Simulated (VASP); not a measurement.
# B (P6_3/mmc) in VASP: a series of runs

The runs below take B through single point, with LDA.

Everything below comes from runs of VASP 6.6.1. Logs are shortened: lines on timing, memory, paths and dates and some standing lists are left out, and cuts for length are marked.

### Step 1. The cell of the first run

The structure is hexagonal, space group P6_3/mmc (No. 194). The conventional cell has a = 2.513 Å, b = 2.513 Å, c = 2.890 Å, α = 90.00°, β = 90.00°, γ = 120.00°. Within 1.9 Å of B (site symmetry -6m2) lie 5 B at 1.44 to 1.45 Å. B (site symmetry -6m2) has 3 B at 1.45 Å within 1.9 Å.

This isn't the form of B at room conditions, which is rhombohedral.

### Step 2. Single point, LDA

The input, INCAR:

```
SYSTEM = B
PREC = Accurate
ENCUT = 500
EDIFF = 1E-6
ISMEAR = -1
SIGMA = 0.08
LREAL = .False.
LASPH = .True.
NELM = 120
ALGO = Normal
ISIF = 2
LWAVE = .False.
LCHARG = .False.
NBANDS = 14
GGA_COMPAT = .False.
```

The input, KPOINTS:

```
Automatic mesh
0
Gamma
  16 16 6
  0 0 0
```

The input, POSCAR:

```
B
1.0
    2.5130372125      0.0000000000      0.0000000000
   -1.2565186063      2.1763540667      0.0000000000
    0.0000000000      0.0000000000      2.8898465875
B
4
Direct
    0.0000000000      0.0000000000      0.2500000000
    0.0000000000      0.0000000000      0.7500000000
    0.3333333333      0.6666666667      0.2500000000
    0.6666666667      0.3333333333      0.7500000000
```

Potentials or basis: VASP PAW LDA potentials, release 64 (B).

On the command line:

```
> cat potpaw_LDA.64/B/POTCAR > POTCAR
> mpirun -np 1 vasp_std > vasp.out
```

OUTCAR:

```text
SYSTEM = B
   PREC = Accurate
   ENCUT = 500
   EDIFF = 1E-6
   ISMEAR = -1
   LREAL = .False.
   LASPH = .True.
   NELM = 120
   ISIF = 2

 ion  position               nearest neighbor table
   1  0.000  0.000  0.250-   2 1.44   2 1.44   3 1.45   3 1.45   3 1.45   4 2.05   4 2.05   4 2.05
                             4 2.05   4 2.05   4 2.05
   2  0.000  0.000  0.750-   1 1.44   1 1.44   4 1.45   4 1.45   4 1.45   3 2.05   3 2.05   3 2.05
                             3 2.05   3 2.05   3 2.05
   3  0.333  0.667  0.250-   1 1.45   1 1.45   1 1.45   4 2.05   4 2.05   4 2.05   4 2.05   2 2.05
                             2 2.05   2 2.05   2 2.05   2 2.05   2 2.05   4 2.05   4 2.05
   4  0.667  0.333  0.750-   2 1.45   2 1.45   2 1.45   3 2.05   3 2.05   3 2.05   3 2.05   1 2.05
                             1 2.05   1 2.05   1 2.05   1 2.05   1 2.05   3 2.05   3 2.05

  LATTYP: Found a hexagonal cell.
 ALAT       =     2.5130372125
 C/A-ratio  =     1.1499418206

  Lattice vectors:

 A1 = (   2.5130372125,   0.0000000000,   0.0000000000)
 A2 = (  -1.2565186063,   2.1763540667,   0.0000000000)
 A3 = (   0.0000000000,   0.0000000000,   2.8898465875)

Analysis of symmetry for initial positions (statically):
=====================================================================
 Subroutine PRICEL returns:
 Original cell was already a primitive cell.

 Routine SETGRP: Setting up the symmetry group for a
 hexagonal supercell.

 Subroutine GETGRP returns: Found 24 space group operations
 (whereof 12 operations were pure point group operations)
 out of a pool of 24 trial point group operations.

The static configuration has the point symmetry D_3d.
 The point group associated with its full space group is D_6h.

Analysis of symmetry for dynamics (positions and initial velocities):
=====================================================================
 Subroutine PRICEL returns:
 Original cell was already a primitive cell.

 Routine SETGRP: Setting up the symmetry group for a
 hexagonal supercell.

 Subroutine GETGRP returns: Found 24 space group operations
 (whereof 12 operations were pure point group operations)
 out of a pool of 24 trial point group operations.

The dynamic configuration has the point symmetry D_3d.
 The point group associated with its full space group is D_6h.

 Subroutine INISYM returns: Found 24 space group operations
 (whereof 12 operations are pure point group operations),
 and found     1 'primitive' translations

----------------------------------------------------------------------------------------

                                     Primitive cell

  volume of cell :      15.8053

  direct lattice vectors                    reciprocal lattice vectors
     2.513037213  0.000000000  0.000000000     0.397924868  0.229742029  0.000000000
    -1.256518606  2.176354067  0.000000000     0.000000000  0.459484059  0.000000000
     0.000000000  0.000000000  2.889846588     0.000000000  0.000000000  0.346039130

  length of vectors
     2.513037213  2.513037213  2.889846588     0.459484059  0.459484059  0.346039130

  position of ions in fractional coordinates (direct lattice)
     0.000000000  0.000000000  0.250000000
     0.000000000  0.000000000  0.750000000
     0.333333333  0.666666667  0.250000000
     0.666666667  0.333333333  0.750000000

  ion indices of the primitive-cell ions
   primitive index   ion index
                 1           1
                 2           2
                 3           3
                 4           4

----------------------------------------------------------------------------------------

 KPOINTS: Automatic mesh

Automatic generation of k-mesh.
 Grid dimensions read from file:
 generate k-points for:   16   16    6

 Generating k-lattice:

  Cartesian coordinates                     Fractional coordinates (reciprocal lattice)
     0.024870304  0.014358877  0.000000000     0.062500000  0.000000000  0.000000000
     0.000000000  0.028717754  0.000000000     0.000000000  0.062500000  0.000000000
     0.000000000  0.000000000  0.057673188     0.000000000  0.000000000  0.166666667

  Length of vectors
     0.028717754  0.028717754  0.057673188

  Shift w.r.t. Gamma in fractional coordinates (k-lattice)
     0.000000000  0.000000000  0.000000000

 Subroutine IBZKPT returns following result:
 ===========================================

 Found    120 irreducible k-points:

 Following reciprocal coordinates:
            Coordinates               Weight
  0.000000  0.000000  0.000000      1.000000
  0.062500  0.000000  0.000000      6.000000
  0.125000  0.000000  0.000000      6.000000
  0.187500  0.000000  0.000000      6.000000
  0.250000  0.000000  0.000000      6.000000
  0.312500  0.000000  0.000000      6.000000
[... 16 lines left out ...]
  0.187500  0.187500  0.000000      6.000000
  0.250000  0.187500  0.000000     12.000000
 [... further k-points ...]
   k-points           NKPTS =    120   k-points in BZ     NKDIM =    120   number of bands    NBANDS=     14
   number of dos      NEDOS =    301   number of ions     NIONS =      4
   total plane-waves  NPLWV =   7776
   dimension x,y,z NGX =    18 NGY =   18 NGZ =   24
   dimension x,y,z NGXF=    36 NGYF=   36 NGZF=   48
   ions per type =               4
   NGX,Y,Z   is equivalent  to a cutoff of  11.91, 11.91, 13.81 a.u.
   NGXF,Y,Z  is equivalent  to a cutoff of  23.82, 23.82, 27.61 a.u.
 SYSTEM =  B
   PREC   = accura    normal or accurate (medium, high low for compatibility)
   ISTART =      0    job   : 0-new  1-cont  2-samecut
   ICHARG =      2    charge: 1-file 2-atom 10-const
   ISPIN  =      1    spin polarized calculation?
   LNONCOLLINEAR =      F non collinear calculations
   LSORBIT =      F    spin-orbit coupling
   LASPH  =      T    aspherical Exc in radial PAW
   ENCUT  =  500.0 eV  36.75 Ry    6.06 a.u.   4.58  4.58  5.27*2*pi/ulx,y,z
   NELM   =    120;   NELMIN=  2; NELMDL= -5     # of ELM steps
   EDIFF  = 0.1E-05   stopping-criterion for ELM
   LREAL  =      F    real-space projection
   EDIFFG = 0.1E-04   stopping-criterion for IOM
   NSW    =      0    number of steps for IOM
   IBRION =     -1    ionic relax: 0-MD 1-quasi-New 2-CG
   NFREE  =      0    steps in history (QN), initial steepest desc. (CG)
   ISIF   =      2    stress and relaxation
   ISYM   =      2    0-nonsym 1-usesym 2-fastsym
   POTIM  = 0.5000    time-step for ionic-motion
   TEBEG  =    0.0;   TEEND  =   0.0 temperature during run
   PSTRESS=    0.0 pullay stress
   NELECT =      12.0000    total number of electrons
   NUPDOWN=      -1.0000    fix difference up-down
   EMIN   =  10.00;   EMAX   =-10.00  energy-range for DOS
   EFERMI =   0.00;   METHOD = LEGACY
   ISMEAR =    -1;   SIGMA  =   0.08  broadening in eV -4-tet -1-fermi 0-gaus
   EFERMI_NEDOS =   21; number of points for ismear=-14 and -15
   IALGO  =     38    algorithm
   IMIX   =      4    mixing-type and parameters
     AMIX     =   0.40;   BMIX     =  1.00
     AMIX_MAG =   1.60;   BMIX_MAG =  1.00
  volume/ion in A,a.u.               =       3.95        26.66
  Fermi-wavevector in a.u.,A,eV,Ry     =   1.493485  2.822277 30.347755  2.230497
  Thomas-Fermi vector in A             =   2.605879
   LORBIT       =      0    0 simple, 1 ext, 2 COOP (PROOUT), +10 PAW based schemes
   GGA     = CA    functional components
   LHFCALC =     F    Hartree Fock is set to
   AEXX    =    0.0000 exact exchange contribution
   IVDW    =     0    specifies the selected vdW correction
   LEPSILON=     F    determine dielectric tensor
   LRPA    =     F    only Hartree local field effects (RPA)
 non-spin polarized calculation
  energy-cutoff  :      500.00
  volume of cell :       15.81
 maximum number of plane-waves:       416
   NGX =  9   NGY =  9   NGZ = 11

 number of electron      12.0000000 magnetization

 Free energy of the ion-electron system (eV)
  ---------------------------------------------------
  ext. energy  EPLUGINS =         0.00000000
  ---------------------------------------------------
  free energy    TOTEN  =       -16.98114083 eV

  energy without entropy =      -16.96657339  energy(sigma->0) =      -16.97385711

 E-fermi :  15.2327     XC(G=0): -14.6172

 val. band max:       15.2112471428   @ k =   0.3750   0.0000   0.1667
 cond. band min:      15.2855191556   @ k =   0.3125   0.1875   0.0000
 fundamental gap:      0.0742720128
 Fermi energy:        15.2327309815

 k-point     1 :       0.0000    0.0000    0.0000
  band No.  band energies     occupation
      1      -7.6854      2.00000
      2       1.4931      2.00000
      3      10.4077      2.00000
      4      10.4077      2.00000
      5      11.2221      2.00000
      6      14.1419      2.00000
      7      14.1419      2.00000
      8      22.7504      0.00000
      9      25.0284      0.00000
     10      25.0284      0.00000
     11      26.6666      0.00000
     12      27.3084      0.00000
     13      28.3441      0.00000
     14      28.8834      0.00000

 k-point     2 :       0.0625    0.0000    0.0000
  band No.  band energies     occupation
      1      -7.5980      2.00000
      2       1.6014      2.00000
      3       9.7113      2.00000
      4       9.8990      2.00000
      5      11.2552      2.00000
      6      14.4983      1.99979
      7      14.6858      1.99785
      8      22.3644      0.00000
      9      24.3250      0.00000
     10      24.7658      0.00000
     11      26.7246      0.00000
     12      26.9288      0.00000
     13      28.9147      0.00000
     14      29.5386      0.00000

 k-point     3 :       0.1250    0.0000    0.0000
  band No.  band energies     occupation
      1      -7.3361      2.00000
      2       1.9246      2.00000
      3       8.1658      2.00000
      4       8.8882      2.00000
      5      11.3885      2.00000
      6      15.0577      1.79823
      7      15.7156      0.00477
      8      21.2991      0.00000
      9      22.9284      0.00000
     10      24.4891      0.00000
     11      25.9141      0.00000
     12      27.1957      0.00000
     13      30.2876      0.00000
     14      31.0699      0.00000

 k-point     4 :       0.1875    0.0000    0.0000
  band No.  band energies     occupation
      1      -6.8998      2.00000
      2       2.4562      2.00000
      3       6.3402      2.00000
      4       7.8499      2.00000
      5      11.6173      2.00000
      6      15.4269      0.16227
      7      16.5374      0.00000
      8      19.7294      0.00000
      9      21.4725      0.00000
     10      24.6741      0.00000
     11      24.8426      0.00000
     12      28.0464      0.00000
     13      32.2247      0.00000
     14      33.0210      0.00000

 k-point     5 :       0.2500    0.0000    0.0000
  band No.  band energies     occupation
      1      -6.2898      2.00000
      2       3.1829      2.00000
      3       4.4619      2.00000
      4       6.9356      2.00000
      5      11.9321      2.00000
      6      15.5803      0.02562
      7      16.8721      0.00000
      8      17.8513      0.00000
      9      20.1327      0.00000
     10      23.5665      0.00000
     11      26.0922      0.00000
[... 276 lines left out ...]
 k-point    22 :       0.4375    0.1250    0.0000
  band No.  band energies     occupation
      1      -1.9718      2.00000
      2      -1.8208      2.00000
      3       3.9373      2.00000
      4       6.6275      2.00000
      5      12.3306      2.00000
      6      13.4961      2.00000
      7      14.9547      1.93997
      8      16.3076      0.00000
      9      19.2606      0.00000
     10      19.4517      0.00000
     11      32.4868      0.00000
     12      32.6430      0.00000
     13      33.6939      0.00000
     14      39.2187      0.00000

 k-point    23 :       0.1875    0.1875    0.0000
  band No.  band energies     occupation
      1      -5.3352      2.00000
      2       3.7265      2.00000
      3       3.9808      2.00000
      4       4.2763      2.00000
      5      12.4676      2.00000
      6      16.2076      0.00001
      7      16.4043      0.00000
      8      16.4136      0.00000
      9      20.2687      0.00000
     10      21.9825      0.00000
     11      23.3572      0.00000
     12      34.2283      0.00000
     13      36.5442      0.00000
     14      36.5936      0.00000

 k-point    24 :       0.2500    0.1875    0.0000
  band No.  band energies     occupation
      1      -4.4710      2.00000
      2       2.1770      2.00000
      3       3.3061      2.00000
      4       5.1873      2.00000
      5      12.8554      2.00000
      6      15.0902      1.71185
      7      15.7692      0.00244
      8      16.3442      0.00000
      9      18.9579      0.00000
     10      21.8011      0.00000
     11      24.7702      0.00000
     12      35.9416      0.00000
     13      36.9358      0.00000
     14      37.6353      0.00000

 [... further k-points ...]

------------------------ aborting loop because EDIFF is reached ----------------------------------------

  FORCE on cell =-STRESS in cart. coord.  units (eV):
  Direction    XX          YY          ZZ          XY          YZ          ZX
  --------------------------------------------------------------------------------------
  -------------------------------------------------------------------------------------
  Total       32.7190587     32.7190587     32.6527581     -0.0000000     -0.0000000      0.0000000
  in kB     3316.7147637   3316.7147637   3309.9939063     -0.0000001     -0.0000000      0.0000000
  external PRESSURE =    3314.4744779 kB  Pullay stress =       0.0000000 kB

 VOLUME and BASIS-vectors are now :
 -----------------------------------------------------------------------------
  energy-cutoff  :      500.00
  volume of cell :       15.81
      direct lattice vectors                 reciprocal lattice vectors
     2.513037213  0.000000000  0.000000000     0.397924868  0.229742029  0.000000000
    -1.256518606  2.176354067  0.000000000     0.000000000  0.459484059  0.000000000
     0.000000000  0.000000000  2.889846588     0.000000000  0.000000000  0.346039130

 POSITION                                       TOTAL-FORCE (eV/Angst)
 -----------------------------------------------------------------------------------
      0.00000      0.00000      0.72246         0.000000     -0.000000      0.000000
      0.00000      0.00000      2.16738        -0.000000      0.000000      0.000000
     -0.00000      1.45090      0.72246         0.000000     -0.000000      0.000000
      1.25652      0.72545      2.16738         0.000000      0.000000     -0.000000
 -----------------------------------------------------------------------------------
    total drift:                               -0.000000      0.000000      0.000000

  FREE ENERGIE OF THE ION-ELECTRON SYSTEM (eV)
  ---------------------------------------------------
  free  energy   TOTEN  =       -16.9811408289 eV

  energy  without entropy=      -16.9665733941  energy(sigma->0) =      -16.97385711
```

Run time: 15 s. Hardware: 1 thread of Intel Xeon 8481C, shared host; peak memory 0.12 GiB.

What came out:

| Quantity | Value |
| --- | --- |
| Free energy | -16.9811 eV |
| Pressure | 331.4 GPa |
| Band gap on the k mesh | zero (bands 6 and 7 overlap by 2.07 eV) |

Caveat: the k points lie up to 0.36 Å⁻¹ apart, too coarse for converged energies and pressures of a metal.

(Part 1 of 2 ends here.)

The gap in the log of VASP goes by the Fermi energy; the results here count the filled bands.